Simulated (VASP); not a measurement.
# LiS4 (P4/mmm) in VASP: a series of runs, part 2 of 3

VASP 6.6.1. The steps go on from the part before.

### 3 Relaxation of cell and atoms, PBE

This run uses another cell than the first one, of 19.75 Å³/atom.

Input file INCAR:

```
SYSTEM = LiS4
PREC = Accurate ; ENCUT = 600
EDIFF = 1E-6 ; ISMEAR = 0
SIGMA = 0.1 ; LREAL = .False.
LASPH = .True. ; NELM = 100
ALGO = Normal ; ISIF = 3
LWAVE = .False. ; LCHARG = .False.
GGA = PE ; IBRION = 2
NSW = 100 ; EDIFFG = -0.01
```

Input file KPOINTS:

```
regular mesh
0
Gamma
  8 8 10
  0 0 0
```

Input file POSCAR:

```
LiS4
1.0
    4.9666331796      0.0000000000      0.0000000000
    0.0000000000      4.9666331796      0.0000000000
    0.0000000000      0.0000000000      4.0035093687
Li S
1 4
Direct
    0.0000000000      0.0000000000      0.0000000000
    0.2720294505      0.2720294505      0.5000000000
    0.7279705495      0.7279705495      0.5000000000
    0.7279705495      0.2720294505      0.5000000000
    0.2720294505      0.7279705495      0.5000000000
```

Potentials or basis: VASP PAW PBE potentials, release 64 (Li_sv, S).

On the command line:

```console
$ cat potpaw_PBE.64/Li_sv/POTCAR potpaw_PBE.64/S/POTCAR > POTCAR
$ mpirun -np 1 vasp_std > vasp.out
```

OUTCAR:

```text
SYSTEM = LiS4
   PREC = Accurate
   ENCUT = 600
   EDIFF = 1E-6
   ISMEAR = 0
   LREAL = .False.
   LASPH = .True.
   NELM = 100
   ISIF = 3
   GGA = PE
   IBRION = 2
   NSW = 100
   EDIFFG = -0.01

 ion  position               nearest neighbor table
   1  0.000  0.000  0.000-
   2  0.272  0.272  0.500-   4 2.26   5 2.26   5 2.70   4 2.70
   3  0.728  0.728  0.500-   4 2.26   5 2.26   5 2.70   4 2.70
   4  0.728  0.272  0.500-   2 2.26   3 2.26   2 2.70   3 2.70
   5  0.272  0.728  0.500-   2 2.26   3 2.26   2 2.70   3 2.70

  LATTYP: Found a simple tetragonal cell.
 ALAT       =     4.9666331796
 C/A-ratio  =     0.8060811467

  Lattice vectors:

 A1 = (   4.9666331796,   0.0000000000,   0.0000000000)
 A2 = (   0.0000000000,   4.9666331796,   0.0000000000)
 A3 = (   0.0000000000,   0.0000000000,   4.0035093687)

Analysis of symmetry for initial positions (statically):
=====================================================================
 Subroutine PRICEL returns:
 Original cell was already a primitive cell.

 Routine SETGRP: Setting up the symmetry group for a
 simple tetragonal supercell.

 Subroutine GETGRP returns: Found 16 space group operations
 (whereof 16 operations were pure point group operations)
 out of a pool of 16 trial point group operations.

The static configuration has the point symmetry D_4h.

Analysis of symmetry for dynamics (positions and initial velocities):
=====================================================================
 Subroutine PRICEL returns:
 Original cell was already a primitive cell.

 Routine SETGRP: Setting up the symmetry group for a
 simple tetragonal supercell.

 Subroutine GETGRP returns: Found 16 space group operations
 (whereof 16 operations were pure point group operations)
 out of a pool of 16 trial point group operations.

The dynamic configuration has the point symmetry D_4h.

 Subroutine INISYM returns: Found 16 space group operations
 (whereof 16 operations are pure point group operations),
 and found     1 'primitive' translations

----------------------------------------------------------------------------------------

                                     Primitive cell

  volume of cell :      98.7563

  direct lattice vectors                    reciprocal lattice vectors
     4.966633180  0.000000000  0.000000000     0.201343639  0.000000000  0.000000000
     0.000000000  4.966633180  0.000000000     0.000000000  0.201343639  0.000000000
     0.000000000  0.000000000  4.003509369     0.000000000  0.000000000  0.249780857

  length of vectors
     4.966633180  4.966633180  4.003509369     0.201343639  0.201343639  0.249780857

  position of ions in fractional coordinates (direct lattice)
     0.000000000  0.000000000  0.000000000
     0.272029450  0.272029450  0.500000000
     0.727970550  0.727970550  0.500000000
     0.727970550  0.272029450  0.500000000
     0.272029450  0.727970550  0.500000000

  ion indices of the primitive-cell ions
   primitive index   ion index
[... 62 lines left out ...]
   dimension x,y,z NGX =    40 NGY =   40 NGZ =   32
   dimension x,y,z NGXF=    80 NGYF=   80 NGZF=   64
   ions per type =               1   4
   NGX,Y,Z   is equivalent  to a cutoff of  13.39, 13.39, 13.29 a.u.
   NGXF,Y,Z  is equivalent  to a cutoff of  26.78, 26.78, 26.58 a.u.
 SYSTEM =  LiS4
   PREC   = accura    normal or accurate (medium, high low for compatibility)
   ISTART =      0    job   : 0-new  1-cont  2-samecut
   ICHARG =      2    charge: 1-file 2-atom 10-const
   ISPIN  =      1    spin polarized calculation?
   LNONCOLLINEAR =      F non collinear calculations
   LSORBIT =      F    spin-orbit coupling
   LASPH  =      T    aspherical Exc in radial PAW
   ENCUT  =  600.0 eV  44.10 Ry    6.64 a.u.   9.92  9.92  8.00*2*pi/ulx,y,z
   NELM   =    100;   NELMIN=  2; NELMDL= -5     # of ELM steps
   EDIFF  = 0.1E-05   stopping-criterion for ELM
   LREAL  =      F    real-space projection
   EDIFFG = -.1E-01   stopping-criterion for IOM
   NSW    =    100    number of steps for IOM
   IBRION =      2    ionic relax: 0-MD 1-quasi-New 2-CG
   NFREE  =      1    steps in history (QN), initial steepest desc. (CG)
   ISIF   =      3    stress and relaxation
   ISYM   =      2    0-nonsym 1-usesym 2-fastsym
   POTIM  = 0.5000    time-step for ionic-motion
   TEBEG  =    0.0;   TEEND  =   0.0 temperature during run
   PSTRESS=    0.0 pullay stress
   NELECT =      27.0000    total number of electrons
   NUPDOWN=      -1.0000    fix difference up-down
   EMIN   =  10.00;   EMAX   =-10.00  energy-range for DOS
   EFERMI =   0.00;   METHOD = LEGACY
   ISMEAR =     0;   SIGMA  =   0.10  broadening in eV -4-tet -1-fermi 0-gaus
   EFERMI_NEDOS =   21; number of points for ismear=-14 and -15
   IALGO  =     38    algorithm
   IMIX   =      4    mixing-type and parameters
     AMIX     =   0.40;   BMIX     =  1.00
     AMIX_MAG =   1.60;   BMIX_MAG =  1.00
  volume/ion in A,a.u.               =      19.75       133.29
  Fermi-wavevector in a.u.,A,eV,Ry     =   1.062530  2.007890 15.360561  1.128969
  Thomas-Fermi vector in A             =   2.197984
   LORBIT       =      0    0 simple, 1 ext, 2 COOP (PROOUT), +10 PAW based schemes
   GGA     = PE    functional components
   LHFCALC =     F    Hartree Fock is set to
   AEXX    =    0.0000 exact exchange contribution
   IVDW    =     0    specifies the selected vdW correction
   LEPSILON=     F    determine dielectric tensor
   LRPA    =     F    only Hartree local field effects (RPA)
 conjugate gradient relaxation of ions
 non-spin polarized calculation
 Gauss-broadening in eV      SIGMA  =   0.10
  energy-cutoff  :      600.00
  volume of cell :       98.76
 maximum number of plane-waves:      3320
 NGX is ok and might be reduce to    40
   NGX = 19   NGY = 19   NGZ = 15

--------------------------------------- Ionic step        1  -------------------------------------------

 number of electron      27.0000010 magnetization

 Free energy of the ion-electron system (eV)
  ---------------------------------------------------
  ext. energy  EPLUGINS =         0.00000000
  ---------------------------------------------------
  free energy    TOTEN  =       -18.92344874 eV

  energy without entropy =      -18.90955402  energy(sigma->0) =      -18.91650138

------------------------ aborting loop because EDIFF is reached ----------------------------------------

  FORCE on cell =-STRESS in cart. coord.  units (eV):
  Direction    XX          YY          ZZ          XY          YZ          ZX
  --------------------------------------------------------------------------------------
  -------------------------------------------------------------------------------------
  Total       -0.5695923     -0.5695923     -0.3007163      0.0000000      0.0000000      0.0000000
  in kB       -9.2408029     -9.2408029     -4.8786824      0.0000000      0.0000000      0.0000000
  external PRESSURE =      -7.7867627 kB  Pullay stress =       0.0000000 kB
[... 98 lines left out ...]
  FREE ENERGIE OF THE ION-ELECTRON SYSTEM (eV)
  ---------------------------------------------------
  free  energy   TOTEN  =       -18.9384253586 eV

  energy  without entropy=      -18.9280007282  energy(sigma->0) =      -18.93321304

[... ionic steps 4 to 8 ...]

--------------------------------------- Ionic step        9  -------------------------------------------

 number of electron      27.0000008 magnetization

------------------------ aborting loop because EDIFF is reached ----------------------------------------
[... 73 lines left out ...]
--------------------------------------- Ionic step       11  -------------------------------------------

 number of electron      27.0000008 magnetization

 Free energy of the ion-electron system (eV)
  ---------------------------------------------------
  ext. energy  EPLUGINS =         0.00000000
  ---------------------------------------------------
  free energy    TOTEN  =       -18.95813711 eV

  energy without entropy =      -18.94927618  energy(sigma->0) =      -18.95370665

 E-fermi :   4.2655     XC(G=0):  -9.0449

 val. band max:        4.2607096890   @ k =   0.1250   0.0000   0.4000
 cond. band min:       4.2874640407   @ k =   0.2500   0.1250   0.2000
 fundamental gap:      0.0267543517
 Fermi energy:         4.2654547255

 k-point     1 :       0.0000    0.0000    0.0000
  band No.  band energies     occupation
      1     -42.1121      2.00000
      2     -12.5513      2.00000
      3      -8.8527      2.00000
      4      -8.8527      2.00000
      5      -4.7579      2.00000
      6      -3.6080      2.00000
[... 457 lines left out ...]
      4      -8.5576      2.00000
      5      -6.4884      2.00000
      6      -2.6659      2.00000
[... 9 lines left out ...]
     16       7.0640      0.00000
     17       8.2827      0.00000

 [... further k-points ...]
[... 5 lines left out ...]
  --------------------------------------------------------------------------------------
  -------------------------------------------------------------------------------------
  Total        0.0479737      0.0479737     -0.0007945      0.0000000     -0.0000000      0.0000000
  in kB        0.7876829      0.7876829     -0.0130444      0.0000000     -0.0000000      0.0000000
  external PRESSURE =       0.5207738 kB  Pullay stress =       0.0000000 kB
[... 20 lines left out ...]
  FREE ENERGIE OF THE ION-ELECTRON SYSTEM (eV)
  ---------------------------------------------------
  free  energy   TOTEN  =       -18.9581371062 eV

  energy  without entropy=      -18.9492761840  energy(sigma->0) =      -18.95370665

 reached required accuracy - stopping structural energy minimisation
```

OSZICAR:

```text
N       E                     dE             d eps       ncg     rms          rms(c)
DAV:   1     0.164753968305E+03    0.16475E+03   -0.12092E+04  3060   0.155E+03
DAV:   2    -0.700718453342E+01   -0.17176E+03   -0.16821E+03  4253   0.254E+02
[... 87 lines left out ...]
DAV:   6    -0.189581120803E+02   -0.65624E-06   -0.41920E-07  1619   0.455E-03
  10 F= -.18958112E+02 E0= -.18953688E+02  d E =-.186359E-02
       N       E                     dE             d eps       ncg     rms          rms(c)
DAV:   1    -0.189581076948E+02    0.37293E-05   -0.61865E-03  3065   0.431E-01    0.631E-02
DAV:   2    -0.189581380460E+02   -0.30351E-04   -0.32158E-04  3498   0.121E-01    0.254E-02
DAV:   3    -0.189581371062E+02    0.93977E-06   -0.78704E-06  4208   0.209E-02
  11 F= -.18958137E+02 E0= -.18953707E+02  d E =-.250259E-04
```

Wall time 5.5 min (1 thread of Intel Xeon 6975P-C (Granite Rapids), shared host); peak memory 0.32 GiB.

What came out:

* Free energy: -18.9581 eV
* Relaxed volume: 19.52 Å³/atom
* Relaxed cell: a = 5.006 Å, b = 5.006 Å, c = 3.894 Å, α = 90.00°, β = 90.00°, γ = 90.00°
* Space group after relaxing (to 0.1 Å): P4/mmm (No. 123)
* Energy gained by relaxing: 6.9 meV/atom
* Ionic steps: 11
* Pressure after relaxing: 0.1 GPa
* Largest force after relaxing: 0.003 eV/Å
* Band gap on the k mesh: zero (an odd number of electrons rules out a gap without spin polarisation)

Forces in eV/Å, atoms in the order of the input:
```
Li   0.000  0.000  0.000
S   -0.002 -0.002  0.000
S    0.002  0.002  0.000
S    0.002 -0.002  0.000
S   -0.002  0.002  0.000
```

Stress tensor (GPa, compression positive):
```
0.08 0.00 0.00
0.00 0.08 0.00
0.00 0.00 0.00
```

Step by step:
| step | energy change (eV) | largest force (eV/Å) | pressure (GPa) | volume (Å³) |
| --- | --- | --- | --- | --- |
| 1 | 0.0000 | 0.3278 | -0.78 | 98.76 |
| 2 | -0.0150 | 0.1128 | 0.67 | 97.39 |
| 3 | -0.0150 | 0.1156 | 0.67 | 97.40 |
| 4 | -0.0256 | 0.0110 | 0.54 | 97.87 |
| 5 | -0.0297 | 0.1075 | 0.48 | 98.36 |
| 6 | -0.0301 | 0.1144 | -0.83 | 99.50 |
| 7 | -0.0328 | 0.0102 | -0.21 | 98.95 |
| 8 | -0.0335 | 0.0103 | -0.16 | 98.64 |
| 9 | -0.0346 | 0.0118 | -0.02 | 97.73 |
| 10 | -0.0347 | 0.0122 | 0.01 | 97.58 |
| 11 | -0.0347 | 0.0031 | 0.05 | 97.58 |

Final structure:
```
Li S
1.0
     5.00608    0.00000    0.00000
     0.00000    5.00608    0.00000
     0.00000    0.00000    3.89374
Li S
1 4
Direct
  0.00000 0.00000 0.00000
  0.27838 0.27838 0.50000
  0.72162 0.72162 0.50000
  0.72162 0.27838 0.50000
  0.27838 0.72162 0.50000
```

Levels at points of the mesh, in eV from the Fermi level:
| k point | band 12 | band 13 | band 14 | band 15 | band 16 | band 17 |
| --- | --- | --- | --- | --- | --- | --- |
| (0.00, 0.00, 0.00) | -1.51 | 1.00 | 3.04 | 3.13 | 3.13 | 3.34 |
| (0.50, 0.00, 0.00) | -1.78 | -1.03 | 0.12 | 1.21 | 3.53 | 3.87 |
| (0.50, 0.50, 0.00) | -2.00 | -1.13 | -0.95 | -0.95 | -0.19 | 0.41 |
| (0.00, 0.00, 0.50) | -2.84 | 0.09 | 3.21 | 3.21 | 3.31 | 3.48 |
| (0.50, 0.00, 0.50) | -1.80 | -1.61 | -1.28 | 1.40 | 3.59 | 4.10 |
| (0.50, 0.50, 0.50) | -2.91 | -2.47 | -0.76 | -0.76 | -0.03 | 0.39 |

Caveat: the cutoff is under 1.25 times the usual one of these potentials, so pressure, stress and relaxed cells hold a basis-set (Pulay) error.

[end of part 2 of 3]
